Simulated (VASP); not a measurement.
# ZnO (P6_3mc) in VASP: single point with HSE06

Aim: the single point of ZnO with HSE06.

All numbers are computed with VASP 6.6.1; they aren't measurements. Logs are shortened: lines on timing, memory, paths and dates and some standing lists are left out, and cuts for length are marked.

**1. The cell of the first run**

Symmetry: P6_3mc, No. 186, hexagonal system. The conventional cell has a = 3.235 Å, b = 3.235 Å, c = 5.211 Å, α = 90.00°, β = 90.00°, γ = 120.00°. Zn (site symmetry 3m) has 4 O at 1.97 to 1.98 Å within 2.6 Å. Within 2.6 Å of O (site symmetry 3m) lie 4 Zn at 1.97 to 1.98 Å.

**2. Single point, HSE06**

The input, POSCAR:

```
ZnO
1.0
    3.2353408641      0.0000000001      0.0000000000
   -1.6176704321      2.8018873782      0.0000000000
    0.0000000000      0.0000000000      5.2109518316
Zn O
2 2
Direct
    0.3333333333      0.6666666667     -0.0023477534
    0.6666666667      0.3333333333      0.4976522466
    0.3333333333      0.6666666667      0.3773477534
    0.6666666667      0.3333333333      0.8773477534
```

The input, INCAR.step1:

```
PREC = Accurate
ENCUT = 520
EDIFF = 1E-5
ISMEAR = 0
SIGMA = 0.01
LREAL = F
LASPH = T
NELM = 100
ALGO = Normal
ISIF = 2
LWAVE = T
LCHARG = F
GGA = PE
NBANDS = 26
KPAR = 2
```

The input, INCAR.step2:

```
PREC = Accurate
ENCUT = 520
EDIFF = 1E-7
ISMEAR = 0
SIGMA = 0.01
LREAL = F
LASPH = T
NELM = 100
ALGO = Normal
ISIF = 2
LWAVE = F
LCHARG = F
GGA = PE
LHFCALC = T
HFSCREEN = 0.2079
PRECFOCK = Normal
ISTART = 1
NBANDS = 26
KPAR = 2
```

The input, KPOINTS:

```
regular mesh
0
Gamma
  6 6 4
```

Potentials or basis: VASP PAW PBE potentials, release 64 (Zn, O).

On the command line:

```sh
$ cat potpaw_PBE.64/Zn/POTCAR potpaw_PBE.64/O/POTCAR > POTCAR
$ cp INCAR.step1 INCAR
$ mpirun -np 2 vasp_std > vasp.out
$ cp INCAR.step2 INCAR
$ mpirun -np 2 vasp_std > vasp.out
```

OUTCAR:

```text
PREC = Accurate
   ENCUT = 520
   EDIFF = 1E-7
   ISMEAR = 0
   LREAL = F
   LASPH = T
   NELM = 100
   ISIF = 2
   GGA = PE
   LHFCALC = T
   HFSCREEN = 0.2079
   PRECFOCK = Normal
   ISTART = 1

 ion  position               nearest neighbor table
   1  0.333  0.667  0.998-   4 1.97   4 1.97   4 1.97   3 1.98
   2  0.667  0.333  0.498-   3 1.97   3 1.97   3 1.97   4 1.98
   3  0.333  0.667  0.377-   2 1.97   2 1.97   2 1.97   1 1.98
   4  0.667  0.333  0.877-   1 1.97   1 1.97   1 1.97   2 1.98

  LATTYP: Found a hexagonal cell.
 ALAT       =     3.2353408641
 C/A-ratio  =     1.6106345670

  Lattice vectors:

 A1 = (   3.2353408641,   0.0000000001,   0.0000000000)
 A2 = (  -1.6176704321,   2.8018873782,   0.0000000000)
 A3 = (   0.0000000000,   0.0000000000,   5.2109518316)

Analysis of symmetry for initial positions (statically):
=====================================================================
 Subroutine PRICEL returns:
 Original cell was already a primitive cell.

 Routine SETGRP: Setting up the symmetry group for a
 hexagonal supercell.

 Subroutine GETGRP returns: Found 12 space group operations
 (whereof  6 operations were pure point group operations)
 out of a pool of 24 trial point group operations.

The static configuration has the point symmetry C_3v.
 The point group associated with its full space group is C_6v.

Analysis of symmetry for dynamics (positions and initial velocities):
=====================================================================
 Subroutine PRICEL returns:
 Original cell was already a primitive cell.

 Routine SETGRP: Setting up the symmetry group for a
 hexagonal supercell.

 Subroutine GETGRP returns: Found 12 space group operations
 (whereof  6 operations were pure point group operations)
 out of a pool of 24 trial point group operations.

The dynamic configuration has the point symmetry C_3v.
 The point group associated with its full space group is C_6v.

 Subroutine INISYM returns: Found 12 space group operations
 (whereof  6 operations are pure point group operations),
 and found     1 'primitive' translations

----------------------------------------------------------------------------------------

[... 95 lines left out ...]
   NSW    =      0    number of steps for IOM
   IBRION =     -1    ionic relax: 0-MD 1-quasi-New 2-CG
   NFREE  =      0    steps in history (QN), initial steepest desc. (CG)
   ISIF   =      2    stress and relaxation
   ISYM   =      3    0-nonsym 1-usesym 2-fastsym
   POTIM  = 0.5000    time-step for ionic-motion
   TEBEG  =    0.0;   TEEND  =   0.0 temperature during run
   PSTRESS=    0.0 pullay stress
   NELECT =      36.0000    total number of electrons
   NUPDOWN=      -1.0000    fix difference up-down
   EMIN   =  10.00;   EMAX   =-10.00  energy-range for DOS
   EFERMI =   0.00;   METHOD = LEGACY
   ISMEAR =     0;   SIGMA  =   0.01  broadening in eV -4-tet -1-fermi 0-gaus
   EFERMI_NEDOS =   21; number of points for ismear=-14 and -15
   IALGO  =     38    algorithm
   IMIX   =      1    mixing-type and parameters
     AMIX     =   0.40;   BMIX     =  1.00
     AMIX_MAG =   1.60;   BMIX_MAG =  1.00
  volume/ion in A,a.u.               =      11.81        79.69
  Fermi-wavevector in a.u.,A,eV,Ry     =   1.495362  2.825825 30.424099  2.236108
  Thomas-Fermi vector in A             =   2.607517
   LORBIT       =      0    0 simple, 1 ext, 2 COOP (PROOUT), +10 PAW based schemes
   GGA     = PE    functional components
   LHFCALC =     T    Hartree Fock is set to
   PRECFOCK=normal    Normal, Fast or Accurate (Low or Medium for compatibility)
   ENCUT4O =  -1.0   cutoff for four orbital integrals eV
   NKREDX  =     1    reduce k-point grid by
   NKREDY  =     1    reduce k-point grid by
   NKREDZ  =     1    reduce k-point grid by
   AEXX    =    0.2500 exact exchange contribution
   HFSCREEN=    0.2079 screening length (either q_TF or 0.3 A-1)
   HFSCREENC=   0.2079 screening length for correlation (either q_TF or 0.3 A-1)
   ENCUTFOCK=  -1.0 apply spherical cutoff to Coloumb kernel
   IVDW    =     0    specifies the selected vdW correction
   LEPSILON=     F    determine dielectric tensor
   LRPA    =     F    only Hartree local field effects (RPA)
 non-spin polarized calculation
 Gauss-broadening in eV      SIGMA  =   0.01
  energy-cutoff  :      520.00
  volume of cell :       47.24
 maximum number of plane-waves:      1296
  NGX = 20; NGY = 20; NGZ = 30

 number of electron      36.0000032 magnetization

 Free energy of the ion-electron system (eV)
  ---------------------------------------------------
  ext. energy  EPLUGINS =         0.00000000
  ---------------------------------------------------
  free energy    TOTEN  =       -22.70686637 eV

  energy without entropy =      -22.70686637  energy(sigma->0) =      -22.70686637

 E-fermi :   0.0693     XC(G=0):  -8.9506

 val. band max:        0.0121116635   @ k =   0.0000   0.0000   0.0000
 cond. band min:       2.4987979544   @ k =   0.0000   0.0000   0.0000
 fundamental gap:      2.4866862909
 Fermi energy:         0.0693335467

 k-point     1 :       0.0000    0.0000    0.0000
  band No.  band energies     occupation
      1     -19.5421      2.00000
      2     -18.7849      2.00000
      3      -6.6581      2.00000
      4      -6.6581      2.00000
      5      -6.6171      2.00000
      6      -6.4609      2.00000
[... 598 lines left out ...]
     25      17.7007      0.00000
     26      17.7007      0.00000

------------------------ aborting loop because EDIFF is reached ----------------------------------------

  FORCE on cell =-STRESS in cart. coord.  units (eV):
  Direction    XX          YY          ZZ          XY          YZ          ZX
  --------------------------------------------------------------------------------------
  -------------------------------------------------------------------------------------
  Total        0.8848023      0.8848023      0.8161653      0.0000000      0.0000000      0.0000000
  in kB       30.0102119     30.0102119     27.6822225      0.0000000      0.0000000      0.0000000
  external PRESSURE =      29.2342155 kB  Pullay stress =       0.0000000 kB

 VOLUME and BASIS-vectors are now :
 -----------------------------------------------------------------------------
  energy-cutoff  :      520.00
  volume of cell :       47.24
      direct lattice vectors                 reciprocal lattice vectors
     3.235340864  0.000000000  0.000000000     0.309086443  0.178451141  0.000000000
    -1.617670432  2.801887378  0.000000000    -0.000000000  0.356902282  0.000000000
     0.000000000  0.000000000  5.210951832     0.000000000  0.000000000  0.191903520

 POSITION                                       TOTAL-FORCE (eV/Angst)
 -----------------------------------------------------------------------------------
     -0.00000      1.86792      5.19872        -0.000000      0.000000     -0.007234
      1.61767      0.93396      2.59324         0.000000     -0.000000     -0.007234
     -0.00000      1.86792      1.96634        -0.000000      0.000000      0.007234
      1.61767      0.93396      4.57182         0.000000     -0.000000      0.007234
 -----------------------------------------------------------------------------------
    total drift:                                0.000001      0.000001     -0.003193

  FREE ENERGIE OF THE ION-ELECTRON SYSTEM (eV)
  ---------------------------------------------------
  free  energy   TOTEN  =       -22.7068663664 eV

  energy  without entropy=      -22.7068663664  energy(sigma->0) =      -22.70686637
```

OUTCAR.step1:

```text
PREC = Accurate
   ENCUT = 520
   EDIFF = 1E-5
   ISMEAR = 0
   LREAL = F
[... 834 lines left out ...]
     -0.00000      1.86792      5.19872         0.000000      0.000000      0.003170
      1.61767      0.93396      2.59324        -0.000000      0.000000      0.003170
     -0.00000      1.86792      1.96634         0.000000     -0.000000     -0.003170
      1.61767      0.93396      4.57182        -0.000000     -0.000000     -0.003170
 -----------------------------------------------------------------------------------
    total drift:                                0.000001      0.000001     -0.004546

  FREE ENERGIE OF THE ION-ELECTRON SYSTEM (eV)
  ---------------------------------------------------
  free  energy   TOTEN  =       -17.8062290666 eV

  energy  without entropy=      -17.8062290666  energy(sigma->0) =      -17.80622907
```

OSZICAR.step1:

```text
N       E                     dE             d eps       ncg     rms          rms(c)
DAV:   1     0.299339570310E+03    0.29934E+03   -0.18293E+04  1108   0.203E+03
DAV:   2     0.106019194426E+02   -0.28874E+03   -0.27068E+03  1158   0.414E+02
DAV:   3    -0.204799832562E+02   -0.31082E+02   -0.30693E+02  1230   0.140E+02
DAV:   4    -0.210480603648E+02   -0.56808E+00   -0.56702E+00  1184   0.191E+01
DAV:   5    -0.210508957113E+02   -0.28353E-02   -0.28352E-02  1226   0.141E+00    0.149E+01
DAV:   6    -0.176278644879E+02    0.34230E+01   -0.65187E+00  1680   0.613E+01    0.914E+00
DAV:   7    -0.178445902179E+02   -0.21673E+00   -0.29897E+00  1140   0.170E+01    0.547E+00
DAV:   8    -0.178559456581E+02   -0.11355E-01   -0.50287E-01  1606   0.771E+00    0.165E+00
DAV:   9    -0.178033363760E+02    0.52609E-01   -0.10779E-01  1598   0.657E+00    0.295E-01
DAV:  10    -0.178061301411E+02   -0.27938E-02   -0.38096E-02  1110   0.134E+00    0.134E-01
DAV:  11    -0.178061852662E+02   -0.55125E-04   -0.54441E-04  1216   0.263E-01    0.364E-02
DAV:  12    -0.178062200086E+02   -0.34742E-04   -0.10354E-04  1270   0.272E-01    0.190E-02
DAV:  13    -0.178062290666E+02   -0.90580E-05   -0.24460E-05  1096   0.101E-01
   1 F= -.17806229E+02 E0= -.17806229E+02  d E =-.219995E-19
```

Run time: 64 min. Hardware: 2 MPI ranks of AMD EPYC 9R14 (Zen 4), shared host; peak memory 0.27 GiB.

Results:

```yaml
Free_energy: -22.7069 eV
Pressure: 2.9 GPa
Largest_force: 0.007 eV/Å
Band_gap_on_the_k_mesh: 2.49 eV
```

Forces in eV/Å, atoms in the order of the input:
```
Zn   0.000  0.000 -0.007
Zn   0.000  0.000 -0.007
O    0.000  0.000  0.007
O    0.000  0.000  0.007
```

Stress tensor (GPa, compression positive):
```
3.00 0.00 0.00
0.00 3.00 0.00
0.00 0.00 2.77
```

Caveat: the PAW data sets were made with another functional, which shifts forces and pressure a little.
